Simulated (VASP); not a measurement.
# SiNi (Pnma) in VASP: a series of runs

SiNi is run at these levels: PBE; tasks: single point.

All numbers are computed with VASP 6.6.1; they aren't measurements. Logs are shortened: lines on timing, memory, paths and dates and some standing lists are left out, and cuts for length are marked.

## 1. The cell of the first run

The structure is orthorhombic, space group Pnma (No. 62). Conventional cell: a = 5.154 Å, b = 3.392 Å, c = 5.620 Å, α = 90.00°, β = 90.00°, γ = 90.00°. Within 3.0 Å of Si (site symmetry m) lie 6 Ni at 2.29 to 2.41 Å and 2 Si at 2.68 Å. Within 3.0 Å of Ni (site symmetry m) lie 6 Si at 2.29 to 2.41 Å and 4 Ni at 2.67 to 2.72 Å.

## 2. Single point, PBE (strain +0.0050 x Voigt [0, 1, 0, 0, 0, 0])

File INCAR:

```
SYSTEM = SiNi
PREC = Accurate
ENCUT = 520
EDIFF = 1E-6
ISMEAR = 0
SIGMA = 0.15
LREAL = .False.
LASPH = .True.
NELM = 60
ALGO = Normal
ISIF = 2
LWAVE = .False.
LCHARG = .True.
GGA = PE
LELF = .True.
LVHAR = .True.
NBANDS = 38
```

File KPOINTS:

```
regular mesh
0
Gamma
  8 12 8
  0 0 0
```

File POSCAR:

```
SiNi
1.0
    5.1540864102      0.0000000000      0.0000000000
    0.0000000000      3.3923674387      0.0000000000
    0.0000000000      0.0000000000      5.6197139747
Si Ni
4 4
Direct
    0.3212470398      0.7500000000      0.0840781290
    0.1787529602      0.2500000000      0.5840781290
    0.8212470398      0.7500000000      0.4159218710
    0.6787529602      0.2500000000      0.9159218710
    0.0082175838      0.2500000000      0.1884869323
    0.4917824162      0.7500000000      0.6884869323
    0.5082175838      0.2500000000      0.3115130677
    0.9917824162      0.7500000000      0.8115130677
```

Potentials or basis: VASP PAW PBE potentials, release 64 (Si, Ni).

On the command line:

```bash
$ cat potpaw_PBE.64/Si/POTCAR potpaw_PBE.64/Ni/POTCAR > POTCAR
$ mpirun -np 1 vasp_std > vasp.out
```

OUTCAR:

```text
SYSTEM = SiNi
   PREC = Accurate
   ENCUT = 520
   EDIFF = 1E-6
   ISMEAR = 0
   LREAL = .False.
   LASPH = .True.
   NELM = 60
   ISIF = 2
   GGA = PE

 ion  position               nearest neighbor table
   1  0.321  0.750  0.084-   8 2.29   7 2.33   7 2.33   6 2.39   5 2.41   5 2.41   4 2.68   4 2.68

   2  0.179  0.250  0.584-   7 2.29   8 2.33   8 2.33   5 2.39   6 2.41   6 2.41   3 2.68   3 2.68

   3  0.821  0.750  0.416-   6 2.29   5 2.33   5 2.33   8 2.39   7 2.41   7 2.41   2 2.68   2 2.68

   4  0.679  0.250  0.916-   5 2.29   6 2.33   6 2.33   7 2.39   8 2.41   8 2.41   1 2.68   1 2.68

   5  0.008  0.250  0.188-   4 2.29   3 2.33   3 2.33   2 2.39   1 2.41   1 2.41   7 2.67   7 2.67
                             8 2.72   8 2.72
   6  0.492  0.750  0.688-   3 2.29   4 2.33   4 2.33   1 2.39   2 2.41   2 2.41   8 2.67   8 2.67
                             7 2.72   7 2.72
   7  0.508  0.250  0.312-   2 2.29   1 2.33   1 2.33   4 2.39   3 2.41   3 2.41   5 2.67   5 2.67
                             6 2.72   6 2.72
   8  0.992  0.750  0.812-   1 2.29   2 2.33   2 2.33   3 2.39   4 2.41   4 2.41   6 2.67   6 2.67
                             5 2.72   5 2.72

  LATTYP: Found a simple orthorhombic cell.
 ALAT       =     3.3923674387
 B/A-ratio  =     1.5193184416
 C/A-ratio  =     1.6565758504

  Lattice vectors:

 A1 = (   0.0000000000,  -3.3923674387,   0.0000000000)
 A2 = (   5.1540864102,   0.0000000000,   0.0000000000)
 A3 = (   0.0000000000,   0.0000000000,   5.6197139747)

Analysis of symmetry for initial positions (statically):
=====================================================================
 Subroutine PRICEL returns:
 Original cell was already a primitive cell.

 Routine SETGRP: Setting up the symmetry group for a
 simple orthorhombic supercell.

 Subroutine GETGRP returns: Found  8 space group operations
 (whereof  2 operations were pure point group operations)
 out of a pool of  8 trial point group operations.

The static configuration has the point symmetry S_2 .
 The point group associated with its full space group is D_2h.

Analysis of symmetry for dynamics (positions and initial velocities):
=====================================================================
 Subroutine PRICEL returns:
 Original cell was already a primitive cell.

 Routine SETGRP: Setting up the symmetry group for a
 simple orthorhombic supercell.

 Subroutine GETGRP returns: Found  8 space group operations
 (whereof  2 operations were pure point group operations)
 out of a pool of  8 trial point group operations.

The dynamic configuration has the point symmetry S_2 .
 The point group associated with its full space group is D_2h.

 Subroutine INISYM returns: Found  8 space group operations
 (whereof  2 operations are pure point group operations),
 and found     1 'primitive' translations

----------------------------------------------------------------------------------------

                                     Primitive cell

  volume of cell :      98.2582

  direct lattice vectors                    reciprocal lattice vectors
     5.154086410  0.000000000  0.000000000     0.194020806  0.000000000  0.000000000
     0.000000000  3.392367439  0.000000000     0.000000000  0.294779389  0.000000000
     0.000000000  0.000000000  5.619713975     0.000000000  0.000000000  0.177944999

  length of vectors
     5.154086410  3.392367439  5.619713975     0.194020806  0.294779389  0.177944999

  position of ions in fractional coordinates (direct lattice)
     0.321247040  0.750000000  0.084078129
     0.178752960  0.250000000  0.584078129
     0.821247040  0.750000000  0.415921871
     0.678752960  0.250000000  0.915921871
     0.008217584  0.250000000  0.188486932
     0.491782416  0.750000000  0.688486932
     0.508217584  0.250000000  0.311513068
     0.991782416  0.750000000  0.811513068

  ion indices of the primitive-cell ions
   primitive index   ion index
                 1           1
                 2           2
                 3           3
                 4           4
                 5           5
                 6           6
                 7           7
                 8           8

----------------------------------------------------------------------------------------

 KPOINTS: regular mesh

Automatic generation of k-mesh.
 Grid dimensions read from file:
 generate k-points for:    8   12    8

 Generating k-lattice:

  Cartesian coordinates                     Fractional coordinates (reciprocal lattice)
     0.024252601  0.000000000  0.000000000     0.125000000  0.000000000  0.000000000
     0.000000000  0.024564949  0.000000000     0.000000000  0.083333333  0.000000000
     0.000000000  0.000000000  0.022243125     0.000000000  0.000000000  0.125000000

  Length of vectors
     0.024252601  0.024564949  0.022243125

  Shift w.r.t. Gamma in fractional coordinates (k-lattice)
     0.000000000  0.000000000  0.000000000

 Subroutine IBZKPT returns following result:
 ===========================================

 Found    175 irreducible k-points:

 Following reciprocal coordinates:
            Coordinates               Weight
  0.000000  0.000000  0.000000      1.000000
  0.125000  0.000000  0.000000      2.000000
  0.250000  0.000000  0.000000      2.000000
  0.375000  0.000000  0.000000      2.000000
  0.500000  0.000000  0.000000      1.000000
  0.000000  0.083333  0.000000      2.000000
[... 16 lines left out ...]
  0.250000  0.333333  0.000000      4.000000
  0.375000  0.333333  0.000000      4.000000
 [... further k-points ...]
   k-points           NKPTS =    175   k-points in BZ     NKDIM =    175   number of bands    NBANDS=     38
   number of dos      NEDOS =    301   number of ions     NIONS =      8
   total plane-waves  NPLWV =  47040
   dimension x,y,z NGX =    40 NGY =   28 NGZ =   42
   dimension x,y,z NGXF=    80 NGYF=   56 NGZF=   84
   ions per type =               4   4
   NGX,Y,Z   is equivalent  to a cutoff of  12.90, 13.72, 12.42 a.u.
   NGXF,Y,Z  is equivalent  to a cutoff of  25.80, 27.44, 24.85 a.u.
 SYSTEM =  SiNi
   PREC   = accura    normal or accurate (medium, high low for compatibility)
   ISTART =      0    job   : 0-new  1-cont  2-samecut
   ICHARG =      2    charge: 1-file 2-atom 10-const
   ISPIN  =      1    spin polarized calculation?
   LNONCOLLINEAR =      F non collinear calculations
   LSORBIT =      F    spin-orbit coupling
   LASPH  =      T    aspherical Exc in radial PAW
   ENCUT  =  520.0 eV  38.22 Ry    6.18 a.u.   9.58  6.31 10.45*2*pi/ulx,y,z
   NELM   =     60;   NELMIN=  2; NELMDL= -5     # of ELM steps
   EDIFF  = 0.1E-05   stopping-criterion for ELM
   LREAL  =      F    real-space projection
   EDIFFG = 0.1E-04   stopping-criterion for IOM
   NSW    =      0    number of steps for IOM
   IBRION =     -1    ionic relax: 0-MD 1-quasi-New 2-CG
   NFREE  =      0    steps in history (QN), initial steepest desc. (CG)
   ISIF   =      2    stress and relaxation
   ISYM   =      2    0-nonsym 1-usesym 2-fastsym
   POTIM  = 0.5000    time-step for ionic-motion
   TEBEG  =    0.0;   TEEND  =   0.0 temperature during run
   PSTRESS=    0.0 pullay stress
   NELECT =      56.0000    total number of electrons
   NUPDOWN=      -1.0000    fix difference up-down
   EMIN   =  10.00;   EMAX   =-10.00  energy-range for DOS
   EFERMI =   0.00;   METHOD = LEGACY
   ISMEAR =     0;   SIGMA  =   0.15  broadening in eV -4-tet -1-fermi 0-gaus
   EFERMI_NEDOS =   21; number of points for ismear=-14 and -15
   IALGO  =     38    algorithm
   IMIX   =      4    mixing-type and parameters
     AMIX     =   0.40;   BMIX     =  1.00
     AMIX_MAG =   1.60;   BMIX_MAG =  1.00
  volume/ion in A,a.u.               =      12.28        82.88
  Fermi-wavevector in a.u.,A,eV,Ry     =   1.357317  2.564957 25.066136  1.842309
  Thomas-Fermi vector in A             =   2.484246
   LORBIT       =      0    0 simple, 1 ext, 2 COOP (PROOUT), +10 PAW based schemes
   GGA     = PE    functional components
   LHFCALC =     F    Hartree Fock is set to
   AEXX    =    0.0000 exact exchange contribution
   IVDW    =     0    specifies the selected vdW correction
   LEPSILON=     F    determine dielectric tensor
   LRPA    =     F    only Hartree local field effects (RPA)
 non-spin polarized calculation
 Gauss-broadening in eV      SIGMA  =   0.15
  energy-cutoff  :      520.00
  volume of cell :       98.26
 maximum number of plane-waves:      2688
 NGX is ok and might be reduce to    40

 number of electron      55.9999987 magnetization

 Free energy of the ion-electron system (eV)
  ---------------------------------------------------
  ext. energy  EPLUGINS =         0.00000000
  ---------------------------------------------------
  free energy    TOTEN  =       -47.60908684 eV

  energy without entropy =      -47.58803813  energy(sigma->0) =      -47.59856249

 E-fermi :  10.2246     XC(G=0): -12.1427

 val. band max:       10.2015513741   @ k =   0.0000   0.4167   0.2500
 cond. band min:      10.2363821140   @ k =   0.2500   0.4167   0.2500
 fundamental gap:      0.0348307400
 Fermi energy:        10.2246295829

 k-point     1 :       0.0000    0.0000    0.0000
  band No.  band energies     occupation
      1      -2.6482      2.00000
      2       0.6748      2.00000
      3       1.9531      2.00000
      4       2.5343      2.00000
      5       3.8324      2.00000
      6       4.2866      2.00000
[... 30 lines left out ...]
     37      16.4511      0.00000
     38      16.8628      0.00000

 k-point     2 :       0.1250    0.0000    0.0000
  band No.  band energies     occupation
      1      -2.5644      2.00000
      2       0.5098      2.00000
      3       2.0102      2.00000
      4       2.2232      2.00000
      5       4.1666      2.00000
      6       4.3854      2.00000
[... 30 lines left out ...]
     37      16.4597      0.00000
     38      16.4980      0.00000
[... 859 lines left out ...]
     37      15.9528      0.00000
     38      17.3703      0.00000

 k-point    24 :       0.3750    0.3333    0.0000
  band No.  band energies     occupation
      1      -0.5706      2.00000
      2       0.5323      2.00000
      3       2.4599      2.00000
      4       2.6618      2.00000
      5       4.4476      2.00000
      6       4.5818      2.00000
[... 30 lines left out ...]
     37      15.9966      0.00000
     38      16.9192      0.00000

 [... further k-points ...]

------------------------ aborting loop because EDIFF is reached ----------------------------------------

  FORCE on cell =-STRESS in cart. coord.  units (eV):
  Direction    XX          YY          ZZ          XY          YZ          ZX
  --------------------------------------------------------------------------------------
  -------------------------------------------------------------------------------------
  Total       -0.3537433     -0.8284336     -0.3774508      0.0000000      0.0000000      0.0000000
  in kB       -5.7680628    -13.5082622     -6.1546332      0.0000000      0.0000000      0.0000000
  external PRESSURE =      -8.4769861 kB  Pullay stress =       0.0000000 kB

 VOLUME and BASIS-vectors are now :
 -----------------------------------------------------------------------------
  energy-cutoff  :      520.00
  volume of cell :       98.26
      direct lattice vectors                 reciprocal lattice vectors
     5.154086410  0.000000000  0.000000000     0.194020806  0.000000000  0.000000000
     0.000000000  3.392367439  0.000000000     0.000000000  0.294779389  0.000000000
     0.000000000  0.000000000  5.619713975     0.000000000  0.000000000  0.177944999

 POSITION                                       TOTAL-FORCE (eV/Angst)
 -----------------------------------------------------------------------------------
      1.65574      2.54428      0.47250        -0.005879      0.000000      0.039333
      0.92131      0.84809      3.28235         0.005879     -0.000000      0.039333
      4.23278      2.54428      2.33736        -0.005879     -0.000000     -0.039333
      3.49835      0.84809      5.14722         0.005879      0.000000     -0.039333
      0.04235      0.84809      1.05924         0.012515      0.000000      0.020070
      2.53469      2.54428      3.86910        -0.012515     -0.000000      0.020070
      2.61940      0.84809      1.75061         0.012515      0.000000     -0.020070
      5.11173      2.54428      4.56047        -0.012515     -0.000000     -0.020070
 -----------------------------------------------------------------------------------
    total drift:                               -0.000000      0.000000      0.000000

  FREE ENERGIE OF THE ION-ELECTRON SYSTEM (eV)
  ---------------------------------------------------
  free  energy   TOTEN  =       -47.6090868392 eV

  energy  without entropy=      -47.5880381329  energy(sigma->0) =      -47.59856249
```

Wall time 14 min (1 thread of Intel Xeon Platinum 8259CL at 2.50GHz (Skylake/Cascade Lake), shared host); peak memory 0.56 GiB.

Results:

```yaml
Free_energy: -47.6091 eV
Pressure: -0.8 GPa
Largest_force: 0.040 eV/Å
Band_gap_on_the_k_mesh: zero (bands 28 and 29 overlap by 1.80 eV)
```

Forces in eV/Å, atoms in the order of the input:
```
Si  -0.006  0.000  0.039
Si   0.006  0.000  0.039
Si  -0.006  0.000 -0.039
Si   0.006  0.000 -0.039
Ni   0.013  0.000  0.020
Ni  -0.013  0.000  0.020
Ni   0.013  0.000 -0.020
Ni  -0.013  0.000 -0.020
```

Levels at points of the mesh, in eV from the Fermi level:
| k point | band 24 | band 25 | band 26 | band 27 | band 28 | band 29 | band 30 | band 31 | band 32 | band 33 |
| --- | --- | --- | --- | --- | --- | --- | --- | --- | --- | --- |
| (0.00, 0.00, 0.00) | -1.91 | -1.79 | -1.18 | -1.13 | -0.92 | 0.64 | 1.23 | 3.24 | 3.78 | 3.96 |
| (0.50, 0.00, 0.00) | -1.97 | -1.81 | -1.81 | 1.03 | 1.03 | 1.04 | 1.04 | 3.56 | 3.56 | 4.51 |
| (0.00, 0.50, 0.00) | -2.09 | -1.87 | -1.87 | -1.37 | -1.37 | -0.60 | -0.60 | 1.96 | 1.96 | 2.48 |
| (0.50, 0.50, 0.00) | -2.04 | -1.66 | -1.66 | -1.66 | -1.66 | 0.43 | 0.43 | 0.43 | 0.43 | 4.25 |
| (0.00, 0.00, 0.50) | -2.03 | -1.40 | -1.40 | -0.24 | -0.24 | 0.87 | 0.87 | 3.18 | 3.18 | 4.31 |
| (0.50, 0.00, 0.50) | -2.05 | -0.99 | -0.99 | 0.77 | 0.77 | 2.23 | 2.23 | 2.69 | 2.69 | 2.80 |
| (0.00, 0.50, 0.50) | -1.99 | -1.94 | -1.94 | -1.66 | -1.66 | 0.17 | 0.17 | 1.24 | 1.24 | 2.28 |
| (0.50, 0.50, 0.50) | -2.14 | -1.86 | -1.86 | -1.86 | -1.86 | 2.50 | 2.50 | 2.50 | 2.50 | 3.48 |

Caveat: the cell differs from its parent crystal (strain +0.0050 x Voigt [0, 1, 0, 0, 0, 0]).

(Continued in part 2 of 2.)

The gap in the log of VASP goes by the Fermi energy; the results here count the filled bands.